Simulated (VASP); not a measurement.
# W3Cl (P6_3/mmc) in VASP: a series of runs, part 2 of 2

VASP 6.6.1.

## 3. Single point, PBE

This run uses another cell than the first one, of 15.99 Å³/atom.

Input file INCAR:

```
ALGO = Normal
EDIFF = 1E-6
ENCUT = 500
GGA = PE
GGA_COMPAT = False
ISIF = 2
ISMEAR = 0
LASPH = True
LCHARG = True
LELF = True
LREAL = False
LVHAR = True
LWAVE = False
NBANDS = 59
NELM = 120
PREC = Accurate
SIGMA = 0.1
```

Input file KPOINTS:

```
k-points
0
Gamma
  6 6 1
```

Input file POSCAR:

```
W3Cl
1.0
    2.8479137730      0.0000000000      0.0000000000
   -1.4239568865      2.4663656752      0.0000000000
    0.0000000000      0.0000000000     18.2173934027
W Cl
6 2
Direct
    0.3333333333      0.6666666667      0.1188517835
    0.6666666667      0.3333333333      0.6188517835
    0.3333333333      0.6666666667      0.3811482165
    0.6666666667      0.3333333333      0.8811482165
    0.3333333333      0.6666666667      0.7500000000
    0.6666666667      0.3333333333      0.2500000000
    0.0000000000      0.0000000000      0.0000000000
    0.0000000000      0.0000000000      0.5000000000
```

Potentials or basis: VASP PAW PBE potentials, release 64 (W_sv, Cl).

Launch:

```sh
cat potpaw_PBE.64/W_sv/POTCAR potpaw_PBE.64/Cl/POTCAR > POTCAR
mpirun -np 1 vasp_std > vasp.out
```

OUTCAR:

```text
EDIFF = 1E-6
   ENCUT = 500
   GGA = PE
   ISIF = 2
   ISMEAR = 0
   LASPH = True
   LREAL = False
   NELM = 120
   PREC = Accurate

 ion  position               nearest neighbor table
   1  0.333  0.667  0.119-   7 2.72   7 2.72   7 2.72   6 2.90   6 2.90   6 2.90
   2  0.667  0.333  0.619-   8 2.72   8 2.72   8 2.72   5 2.90   5 2.90   5 2.90
   3  0.333  0.667  0.381-   8 2.72   8 2.72   8 2.72   6 2.90   6 2.90   6 2.90
   4  0.667  0.333  0.881-   7 2.72   7 2.72   7 2.72   5 2.90   5 2.90   5 2.90
   5  0.333  0.667  0.750-   2 2.90   4 2.90   2 2.90   4 2.90   2 2.90   4 2.90
   6  0.667  0.333  0.250-   1 2.90   3 2.90   1 2.90   3 2.90   1 2.90   3 2.90
   7  0.000  0.000  0.000-   1 2.72   4 2.72   1 2.72   4 2.72   4 2.72   1 2.72
   8  0.000  0.000  0.500-   2 2.72   3 2.72   3 2.72   2 2.72   2 2.72   3 2.72

  LATTYP: Found a hexagonal cell.
 ALAT       =     2.8479137730
 C/A-ratio  =     6.3967503424

  Lattice vectors:

 A1 = (   2.8479137730,   0.0000000000,   0.0000000000)
 A2 = (  -1.4239568865,   2.4663656752,   0.0000000000)
 A3 = (   0.0000000000,   0.0000000000,  18.2173934027)

Analysis of symmetry for initial positions (statically):
=====================================================================
 Subroutine PRICEL returns:
 Original cell was already a primitive cell.

 Routine SETGRP: Setting up the symmetry group for a
 hexagonal supercell.

 Subroutine GETGRP returns: Found 24 space group operations
 (whereof 12 operations were pure point group operations)
 out of a pool of 24 trial point group operations.

The static configuration has the point symmetry D_3d.
 The point group associated with its full space group is D_6h.

Analysis of symmetry for dynamics (positions and initial velocities):
=====================================================================
 Subroutine PRICEL returns:
 Original cell was already a primitive cell.

 Routine SETGRP: Setting up the symmetry group for a
 hexagonal supercell.

 Subroutine GETGRP returns: Found 24 space group operations
 (whereof 12 operations were pure point group operations)
 out of a pool of 24 trial point group operations.

The dynamic configuration has the point symmetry D_3d.
 The point group associated with its full space group is D_6h.

 Subroutine INISYM returns: Found 24 space group operations
 (whereof 12 operations are pure point group operations),
 and found     1 'primitive' translations

----------------------------------------------------------------------------------------

                                     Primitive cell

  volume of cell :     127.9589

  direct lattice vectors                    reciprocal lattice vectors
     2.847913773  0.000000000  0.000000000     0.351134227  0.202727440  0.000000000
    -1.423956887  2.466365675  0.000000000     0.000000000  0.405454880  0.000000000
     0.000000000  0.000000000 18.217393403     0.000000000  0.000000000  0.054892595

  length of vectors
     2.847913773  2.847913773 18.217393403     0.405454880  0.405454880  0.054892595

  position of ions in fractional coordinates (direct lattice)
     0.333333333  0.666666667  0.118851783
     0.666666667  0.333333333  0.618851783
     0.333333333  0.666666667  0.381148217
[... 47 lines left out ...]
  0.333333  0.000000  0.000000      6.000000
  0.500000  0.000000  0.000000      3.000000
  0.166667  0.166667  0.000000      6.000000
  0.333333  0.166667  0.000000     12.000000
  0.333333  0.333333  0.000000      2.000000
   k-points           NKPTS =      7   k-points in BZ     NKDIM =      7   number of bands    NBANDS=     59
   number of dos      NEDOS =    301   number of ions     NIONS =      8
   total plane-waves  NPLWV =  80640
   dimension x,y,z NGX =    24 NGY =   24 NGZ =  140
   dimension x,y,z NGXF=    48 NGYF=   48 NGZF=  280
   ions per type =               6   2
   NGX,Y,Z   is equivalent  to a cutoff of  14.01, 14.01, 12.78 a.u.
   NGXF,Y,Z  is equivalent  to a cutoff of  28.02, 28.02, 25.55 a.u.
 SYSTEM =  unknown system
   PREC   = accura    normal or accurate (medium, high low for compatibility)
   ISTART =      0    job   : 0-new  1-cont  2-samecut
   ICHARG =      2    charge: 1-file 2-atom 10-const
   ISPIN  =      1    spin polarized calculation?
   LNONCOLLINEAR =      F non collinear calculations
   LSORBIT =      F    spin-orbit coupling
   LASPH  =      T    aspherical Exc in radial PAW
   ENCUT  =  500.0 eV  36.75 Ry    6.06 a.u.   5.19  5.19 33.21*2*pi/ulx,y,z
   NELM   =    120;   NELMIN=  2; NELMDL= -5     # of ELM steps
   EDIFF  = 0.1E-05   stopping-criterion for ELM
   LREAL  =      F    real-space projection
   EDIFFG = 0.1E-04   stopping-criterion for IOM
   NSW    =      0    number of steps for IOM
   IBRION =     -1    ionic relax: 0-MD 1-quasi-New 2-CG
   NFREE  =      0    steps in history (QN), initial steepest desc. (CG)
   ISIF   =      2    stress and relaxation
   ISYM   =      2    0-nonsym 1-usesym 2-fastsym
   POTIM  = 0.5000    time-step for ionic-motion
   TEBEG  =    0.0;   TEEND  =   0.0 temperature during run
   PSTRESS=    0.0 pullay stress
   NELECT =      98.0000    total number of electrons
   NUPDOWN=      -1.0000    fix difference up-down
   EMIN   =  10.00;   EMAX   =-10.00  energy-range for DOS
   EFERMI =   0.00;   METHOD = LEGACY
   ISMEAR =     0;   SIGMA  =   0.10  broadening in eV -4-tet -1-fermi 0-gaus
   EFERMI_NEDOS =   21; number of points for ismear=-14 and -15
   IALGO  =     38    algorithm
   IMIX   =      4    mixing-type and parameters
     AMIX     =   0.40;   BMIX     =  1.00
     AMIX_MAG =   1.60;   BMIX_MAG =  1.00
  volume/ion in A,a.u.               =      15.99       107.94
  Fermi-wavevector in a.u.,A,eV,Ry     =   1.497821  2.830472 30.524245  2.243469
  Thomas-Fermi vector in A             =   2.609660
   LORBIT       =      0    0 simple, 1 ext, 2 COOP (PROOUT), +10 PAW based schemes
   GGA     = PE    functional components
   LHFCALC =     F    Hartree Fock is set to
   AEXX    =    0.0000 exact exchange contribution
   IVDW    =     0    specifies the selected vdW correction
   LEPSILON=     F    determine dielectric tensor
   LRPA    =     F    only Hartree local field effects (RPA)
 non-spin polarized calculation
 Gauss-broadening in eV      SIGMA  =   0.10
  energy-cutoff  :      500.00
  volume of cell :      127.96
 maximum number of plane-waves:      3269
 NGX is ok and might be reduce to    24

 number of electron      98.0000000 magnetization

 Free energy of the ion-electron system (eV)
  ---------------------------------------------------
  ext. energy  EPLUGINS =         0.00000000
  ---------------------------------------------------
  free energy    TOTEN  =       -76.68373873 eV

  energy without entropy =      -76.65015829  energy(sigma->0) =      -76.66694851

 E-fermi :  10.4106     XC(G=0): -12.9786

 val. band max:       10.3549295590   @ k =   0.3333   0.1667   0.0000
 cond. band min:      10.4471933219   @ k =   0.1667   0.1667   0.0000
 fundamental gap:      0.0922637629
 Fermi energy:        10.4105527524

 k-point     1 :       0.0000    0.0000    0.0000
  band No.  band energies     occupation
      1     -63.6972      2.00000
      2     -63.6972      2.00000
      3     -63.6943      2.00000
      4     -63.6942      2.00000
      5     -63.3989      2.00000
      6     -63.3989      2.00000
[... 423 lines left out ...]
     58      13.4332      0.00000
     59      13.4332      0.00000

------------------------ aborting loop because EDIFF is reached ----------------------------------------

  FORCE on cell =-STRESS in cart. coord.  units (eV):
  Direction    XX          YY          ZZ          XY          YZ          ZX
  --------------------------------------------------------------------------------------
  -------------------------------------------------------------------------------------
  Total        0.0297398      0.0297398      1.7348823      0.0000000      0.0000000     -0.0000000
  in kB        0.3723731      0.3723731     21.7225131      0.0000000      0.0000000     -0.0000000
  external PRESSURE =       7.4890864 kB  Pullay stress =       0.0000000 kB

 VOLUME and BASIS-vectors are now :
 -----------------------------------------------------------------------------
  energy-cutoff  :      500.00
  volume of cell :      127.96
      direct lattice vectors                 reciprocal lattice vectors
     2.847913773  0.000000000  0.000000000     0.351134227  0.202727440  0.000000000
    -1.423956887  2.466365675  0.000000000     0.000000000  0.405454880  0.000000000
     0.000000000  0.000000000 18.217393403     0.000000000  0.000000000  0.054892595

 POSITION                                       TOTAL-FORCE (eV/Angst)
 -----------------------------------------------------------------------------------
     -0.00000      1.64424      2.16517        -0.000000      0.000000     -0.025744
      1.42396      0.82212     11.27387        -0.000000     -0.000000     -0.025744
     -0.00000      1.64424      6.94353         0.000000      0.000000      0.025744
      1.42396      0.82212     16.05222         0.000000     -0.000000      0.025744
     -0.00000      1.64424     13.66305         0.000000      0.000000      0.000000
      1.42396      0.82212      4.55435        -0.000000      0.000000      0.000000
      0.00000      0.00000      0.00000        -0.000000      0.000000     -0.000000
      0.00000      0.00000      9.10870        -0.000000      0.000000     -0.000000
 -----------------------------------------------------------------------------------
    total drift:                               -0.000000      0.000000      0.000000

  FREE ENERGIE OF THE ION-ELECTRON SYSTEM (eV)
  ---------------------------------------------------
  free  energy   TOTEN  =       -76.6837387251 eV

  energy  without entropy=      -76.6501582875  energy(sigma->0) =      -76.66694851
```

It took 1.8 min on 1 thread of Intel Xeon 8481C, shared host; peak memory 0.27 GiB.

Results:

```yaml
Free_energy: -76.6837 eV
Pressure: 0.7 GPa
Largest_force: 0.026 eV/Å
Band_gap_on_the_k_mesh: zero (bands 49 and 50 overlap by 1.12 eV)
```

Forces on the atoms (eV/Å):
```
W    0.000  0.000 -0.026
W    0.000  0.000 -0.026
W    0.000  0.000  0.026
W    0.000  0.000  0.026
W    0.000  0.000  0.000
W    0.000  0.000  0.000
Cl   0.000  0.000  0.000
Cl   0.000  0.000  0.000
```

Stress tensor (GPa, compression positive):
```
0.04 0.00 0.00
0.00 0.04 0.00
0.00 0.00 2.17
```

Caveat: the k points lie up to 0.42 Å⁻¹ apart, too coarse for converged energies and pressures of a metal; spin-orbit coupling is left out, which moves the levels of the heavy elements.

The gap in the log of VASP goes by the Fermi energy; the results here count the filled bands.